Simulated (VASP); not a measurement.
# Au (Fm-3m) in VASP: single point with PBE

Aim: the single point of Au with PBE.

All numbers are computed with VASP 6.6.1; they aren't measurements. Logs are shortened: lines on timing, memory, paths and dates and some standing lists are left out, and cuts for length are marked.

**1. The cell of the first run**

The structure is cubic, space group Fm-3m (No. 225). The conventional cell has a = 4.172 Å, b = 4.172 Å, c = 4.172 Å, α = 90.00°, β = 90.00°, γ = 90.00°. Au (site symmetry m-3m) has 12 Au at 2.95 Å within 3.9 Å.

**2. Single point, PBE (18.15 Å³/atom)**

The input, INCAR:

```
SYSTEM = Au
PREC = Accurate
ENCUT = 500
EDIFF = 1E-6
ISMEAR = 0
SIGMA = 0.05
LREAL = .FALSE.
LASPH = .TRUE.
NELM = 120
ALGO = Normal
ISIF = 2
LWAVE = .FALSE.
LCHARG = .FALSE.
GGA = PE
NBANDS = 12
GGA_COMPAT = .FALSE.
```

The input, KPOINTS:

```
regular mesh
0
G
  8 8 8
  0 0 0
```

The input, POSCAR:

```
Au
1.0
    0.0000000000      2.0858554249      2.0858554249
    2.0858554249      0.0000000000      2.0858554249
    2.0858554249      2.0858554249      0.0000000000
Au
1
Direct
    0.0000000000      0.0000000000      0.0000000000
```

Potentials or basis: VASP PAW PBE potentials, release 64 (Au).

The run is started by

```console
$ cat potpaw_PBE.64/Au/POTCAR > POTCAR
$ mpirun -np 1 vasp_std > vasp.out
```

OUTCAR:

```text
SYSTEM = Au
   PREC = Accurate
   ENCUT = 500
   EDIFF = 1E-6
   ISMEAR = 0
   LREAL = .FALSE.
   LASPH = .TRUE.
   NELM = 120
   ISIF = 2
   GGA = PE

 ion  position               nearest neighbor table
   1  0.000  0.000  0.000-

  LATTYP: Found a face centered cubic cell.
 ALAT       =     4.1717108498

  Lattice vectors:

 A1 = (   0.0000000000,   2.0858554249,   2.0858554249)
 A2 = (   2.0858554249,   0.0000000000,   2.0858554249)
 A3 = (   2.0858554249,   2.0858554249,   0.0000000000)

Analysis of symmetry for initial positions (statically):
=====================================================================
 Subroutine PRICEL returns:
 Original cell was already a primitive cell.

 Routine SETGRP: Setting up the symmetry group for a
 face centered cubic supercell.

 Subroutine GETGRP returns: Found 48 space group operations
 (whereof 48 operations were pure point group operations)
 out of a pool of 48 trial point group operations.

The static configuration has the point symmetry O_h .

Analysis of symmetry for dynamics (positions and initial velocities):
=====================================================================
 Subroutine PRICEL returns:
 Original cell was already a primitive cell.

 Routine SETGRP: Setting up the symmetry group for a
 face centered cubic supercell.

 Subroutine GETGRP returns: Found 48 space group operations
 (whereof 48 operations were pure point group operations)
 out of a pool of 48 trial point group operations.

The dynamic configuration has the point symmetry O_h .

 Subroutine INISYM returns: Found 48 space group operations
 (whereof 48 operations are pure point group operations),
 and found     1 'primitive' translations

----------------------------------------------------------------------------------------

                                     Primitive cell

  volume of cell :      18.1502

  direct lattice vectors                    reciprocal lattice vectors
     0.000000000  2.085855425  2.085855425    -0.239709806  0.239709806  0.239709806
     2.085855425  0.000000000  2.085855425     0.239709806 -0.239709806  0.239709806
     2.085855425  2.085855425  0.000000000     0.239709806  0.239709806 -0.239709806

  length of vectors
     2.949845031  2.949845031  2.949845031     0.415189564  0.415189564  0.415189564

  position of ions in fractional coordinates (direct lattice)
     0.000000000  0.000000000  0.000000000

  ion indices of the primitive-cell ions
   primitive index   ion index
                 1           1

----------------------------------------------------------------------------------------

 KPOINTS: regular mesh

Automatic generation of k-mesh.
 Grid dimensions read from file:
 generate k-points for:    8    8    8

 Generating k-lattice:

  Cartesian coordinates                     Fractional coordinates (reciprocal lattice)
    -0.029963726  0.029963726  0.029963726     0.125000000  0.000000000  0.000000000
     0.029963726 -0.029963726  0.029963726     0.000000000  0.125000000  0.000000000
     0.029963726  0.029963726 -0.029963726     0.000000000  0.000000000  0.125000000

  Length of vectors
     0.051898695  0.051898695  0.051898695

  Shift w.r.t. Gamma in fractional coordinates (k-lattice)
     0.000000000  0.000000000  0.000000000

 Subroutine IBZKPT returns following result:
 ===========================================

 Found     29 irreducible k-points:

 Following reciprocal coordinates:
            Coordinates               Weight
  0.000000  0.000000  0.000000      1.000000
  0.125000  0.000000  0.000000      8.000000
  0.250000  0.000000  0.000000      8.000000
  0.375000  0.000000  0.000000      8.000000
  0.500000  0.000000  0.000000      4.000000
  0.125000  0.125000  0.000000      6.000000
[... 16 lines left out ...]
  0.500000  0.250000  0.125000     48.000000
 -0.375000  0.250000  0.125000     24.000000
 [... further k-points ...]
   k-points           NKPTS =     29   k-points in BZ     NKDIM =     29   number of bands    NBANDS=     12
   number of dos      NEDOS =    301   number of ions     NIONS =      1
   total plane-waves  NPLWV =  13824
   dimension x,y,z NGX =    24 NGY =   24 NGZ =   24
   dimension x,y,z NGXF=    48 NGYF=   48 NGZF=   48
   ions per type =               1
   NGX,Y,Z   is equivalent  to a cutoff of  13.53, 13.53, 13.53 a.u.
   NGXF,Y,Z  is equivalent  to a cutoff of  27.05, 27.05, 27.05 a.u.
 SYSTEM =  Au
   PREC   = accura    normal or accurate (medium, high low for compatibility)
   ISTART =      0    job   : 0-new  1-cont  2-samecut
   ICHARG =      2    charge: 1-file 2-atom 10-const
   ISPIN  =      1    spin polarized calculation?
   LNONCOLLINEAR =      F non collinear calculations
   LSORBIT =      F    spin-orbit coupling
   LASPH  =      T    aspherical Exc in radial PAW
   ENCUT  =  500.0 eV  36.75 Ry    6.06 a.u.   5.38  5.38  5.38*2*pi/ulx,y,z
   NELM   =    120;   NELMIN=  2; NELMDL= -5     # of ELM steps
   EDIFF  = 0.1E-05   stopping-criterion for ELM
   LREAL  =      F    real-space projection
   EDIFFG = 0.1E-04   stopping-criterion for IOM
   NSW    =      0    number of steps for IOM
   IBRION =     -1    ionic relax: 0-MD 1-quasi-New 2-CG
   NFREE  =      0    steps in history (QN), initial steepest desc. (CG)
   ISIF   =      2    stress and relaxation
   ISYM   =      2    0-nonsym 1-usesym 2-fastsym
   POTIM  = 0.5000    time-step for ionic-motion
   TEBEG  =    0.0;   TEEND  =   0.0 temperature during run
   PSTRESS=    0.0 pullay stress
   NELECT =      11.0000    total number of electrons
   NUPDOWN=      -1.0000    fix difference up-down
   EMIN   =  10.00;   EMAX   =-10.00  energy-range for DOS
   EFERMI =   0.00;   METHOD = LEGACY
   ISMEAR =     0;   SIGMA  =   0.05  broadening in eV -4-tet -1-fermi 0-gaus
   EFERMI_NEDOS =   21; number of points for ismear=-14 and -15
   IALGO  =     38    algorithm
   IMIX   =      4    mixing-type and parameters
     AMIX     =   0.40;   BMIX     =  1.00
     AMIX_MAG =   1.60;   BMIX_MAG =  1.00
  volume/ion in A,a.u.               =      18.15       122.48
  Fermi-wavevector in a.u.,A,eV,Ry     =   1.385410  2.618045 26.114475  1.919360
  Thomas-Fermi vector in A             =   2.509822
   LORBIT       =      0    0 simple, 1 ext, 2 COOP (PROOUT), +10 PAW based schemes
   GGA     = PE    functional components
   LHFCALC =     F    Hartree Fock is set to
   AEXX    =    0.0000 exact exchange contribution
   IVDW    =     0    specifies the selected vdW correction
   LEPSILON=     F    determine dielectric tensor
   LRPA    =     F    only Hartree local field effects (RPA)
 non-spin polarized calculation
 Gauss-broadening in eV      SIGMA  =   0.05
  energy-cutoff  :      500.00
  volume of cell :       18.15
 maximum number of plane-waves:       477
 NGX is ok and might be reduce to    24

 number of electron      11.0000001 magnetization

 Free energy of the ion-electron system (eV)
  ---------------------------------------------------
  ext. energy  EPLUGINS =         0.00000000
  ---------------------------------------------------
  free energy    TOTEN  =        -3.18638381 eV

  energy without entropy =       -3.18486705  energy(sigma->0) =       -3.18562543

 E-fermi :   8.3181     XC(G=0): -12.3405

 val. band max:        8.2808046071   @ k =   0.5000   0.2500   0.1250
 cond. band min:       8.5597699941   @ k =   0.5000   0.3750   0.1250
 fundamental gap:      0.2789653870
 Fermi energy:         8.3180858384

 k-point     1 :       0.0000    0.0000    0.0000
  band No.  band energies     occupation
      1      -0.7479      2.00000
      2       4.0967      2.00000
      3       4.0967      2.00000
      4       4.0967      2.00000
      5       5.4521      2.00000
      6       5.4521      2.00000
      7      23.0488      0.00000
      8      26.6850      0.00000
      9      26.6850      0.00000
     10      26.6850      0.00000
     11      31.3926      0.00000
     12      35.3799      0.00000

 k-point     2 :       0.1250    0.0000    0.0000
  band No.  band energies     occupation
      1      -0.2452      2.00000
      2       3.9643      2.00000
      3       4.2453      2.00000
      4       4.2453      2.00000
      5       5.4022      2.00000
      6       5.4022      2.00000
      7      23.3025      0.00000
      8      24.2166      0.00000
      9      27.1911      0.00000
     10      27.1911      0.00000
     11      31.1334      0.00000
     12      33.2256      0.00000

 k-point     3 :       0.2500    0.0000    0.0000
  band No.  band energies     occupation
      1       0.9653      2.00000
      2       3.9976      2.00000
      3       4.3498      2.00000
      4       4.3498      2.00000
      5       5.6057      2.00000
      6       5.6057      2.00000
      7      19.2179      0.00000
      8      23.9826      0.00000
      9      27.6719      0.00000
     10      27.6719      0.00000
     11      29.7199      0.00000
     12      30.9660      0.00000

 k-point     4 :       0.3750    0.0000    0.0000
  band No.  band energies     occupation
      1       1.6559      2.00000
      2       4.1697      2.00000
      3       4.1697      2.00000
      4       5.5818      2.00000
      5       6.2081      2.00000
      6       6.2081      2.00000
      7      14.4005      0.00000
      8      22.9665      0.00000
      9      26.0238      0.00000
     10      26.0238      0.00000
     11      31.7460      0.00000
     12      31.7461      0.00000

 k-point     5 :       0.5000    0.0000    0.0000
  band No.  band energies     occupation
      1       1.7046      2.00000
      2       4.0668      2.00000
      3       4.0668      2.00000
      4       6.5267      2.00000
      5       6.5267      2.00000
      6       7.7910      2.00000
      7      11.2066      0.00000
      8      22.4860      0.00000
      9      25.1121      0.00000
     10      25.1121      0.00000
     11      32.4528      0.00000
     12      32.4528      0.00000
[... 228 lines left out ...]
      1       1.9620      2.00000
      2       2.2446      2.00000
      3       6.4848      2.00000
      4       6.8139      2.00000
      5       6.8139      2.00000
      6       9.6564      0.00000
      7      13.7409      0.00000
      8      18.2868      0.00000
      9      18.2868      0.00000
     10      24.9942      0.00000
     11      27.4315      0.00000
     12      35.4904      0.00000

 k-point    22 :       0.3750    0.2500    0.1250
  band No.  band energies     occupation
      1       2.0233      2.00000
      2       3.2836      2.00000
      3       4.1428      2.00000
      4       5.2066      2.00000
      5       5.2970      2.00000
      6       6.6244      2.00000
      7      19.3551      0.00000
      8      21.0107      0.00000
      9      24.2702      0.00000
     10      27.1049      0.00000
     11      28.4797      0.00000
     12      31.9812      0.00000

 k-point    23 :       0.5000    0.2500    0.1250
  band No.  band energies     occupation
      1       2.6458      2.00000
      2       3.6795      2.00000
      3       3.8547      2.00000
      4       5.0397      2.00000
      5       6.0968      2.00000
      6       8.2808      1.70833
      7      15.1628      0.00000
      8      19.9455      0.00000
      9      22.3719      0.00000
     10      26.5226      0.00000
     11      30.3774      0.00000
     12      33.6989      0.00000

 k-point    24 :      -0.3750    0.2500    0.1250
  band No.  band energies     occupation
      1       2.6468      2.00000
      2       3.5113      2.00000
      3       4.5256      2.00000
      4       4.8531      2.00000
      5       6.4059      2.00000
      6      11.0631      0.00000
      7      11.2543      0.00000
      8      20.1521      0.00000
      9      21.2169      0.00000
     10      25.8021      0.00000
     11      31.6542      0.00000
     12      34.7002      0.00000

 [... further k-points ...]

------------------------ aborting loop because EDIFF is reached ----------------------------------------

  FORCE on cell =-STRESS in cart. coord.  units (eV):
  Direction    XX          YY          ZZ          XY          YZ          ZX
  --------------------------------------------------------------------------------------
  -------------------------------------------------------------------------------------
  Total       -0.0983396     -0.0983396     -0.0983396      0.0000000     -0.0000000      0.0000000
  in kB       -8.6807341     -8.6807341     -8.6807341      0.0000000     -0.0000000      0.0000000
  external PRESSURE =      -8.6807341 kB  Pullay stress =       0.0000000 kB

 VOLUME and BASIS-vectors are now :
 -----------------------------------------------------------------------------
  energy-cutoff  :      500.00
  volume of cell :       18.15
      direct lattice vectors                 reciprocal lattice vectors
     0.000000000  2.085855425  2.085855425    -0.239709806  0.239709806  0.239709806
     2.085855425  0.000000000  2.085855425     0.239709806 -0.239709806  0.239709806
     2.085855425  2.085855425  0.000000000     0.239709806  0.239709806 -0.239709806

 POSITION                                       TOTAL-FORCE (eV/Angst)
 -----------------------------------------------------------------------------------
      0.00000      0.00000      0.00000         0.000000      0.000000      0.000000
 -----------------------------------------------------------------------------------
    total drift:                               -0.000000      0.000000     -0.000000

  FREE ENERGIE OF THE ION-ELECTRON SYSTEM (eV)
  ---------------------------------------------------
  free  energy   TOTEN  =        -3.1863838094 eV

  energy  without entropy=       -3.1848670465  energy(sigma->0) =       -3.18562543
```

It took 4.9 s on 1 thread of Intel Xeon 8481C, shared host; peak memory 0.14 GiB.

Results:

- Free energy: -3.1864 eV
- Pressure: -0.9 GPa
- Band gap on the k mesh: zero (an odd number of electrons rules out a gap without spin polarisation)

Caveat: spin-orbit coupling is left out, which moves the levels of the heavy elements.

The gap in the log of VASP goes by the Fermi energy; the results here count the filled bands.